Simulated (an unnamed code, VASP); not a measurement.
## Two plane-wave programs on Lu

```
CELL_PARAMETERS angstrom
6.26160 0.00000 0.00000
0.00000 6.26160 0.00000
0.00000 0.00000 6.26160
ATOMIC_POSITIONS crystal
Lu 0.00000 0.00000 0.00000
Lu 0.50000 0.50000 0.50000
Lu 0.25000 0.00000 0.50000
Lu 0.75000 0.00000 0.50000
Lu 0.50000 0.25000 0.00000
Lu 0.50000 0.75000 0.00000
Lu 0.00000 0.50000 0.25000
Lu 0.00000 0.50000 0.75000
```

Alike in both runs: functional PBE; k mesh 4 × 4 × 4; occupations fermi-dirac, width 0.1 eV; no spin polarisation.

The unnamed code relaxed the structure, and its values are those at the end. VASP's run is a single point on that final structure, the one shown.

|  | VASP | unnamed code |
| --- | --- | --- |
| version | VASP 6.6.1 | unnamed code |
| potentials or method | VASP PAW PBE potentials, release 64 (Lu) | plane waves (420 eV) with PAW, scalar-relativistic |
| plane-wave cutoff (eV) | 520 | 420 |
| valence electrons in the cell | 200 | 200 |

|  | VASP | unnamed code | unnamed code less VASP |
| --- | --- | --- | --- |
| pressure (GPa) | 0.2 | 0.0 | -0.18 |

Spin-orbit coupling is off throughout.
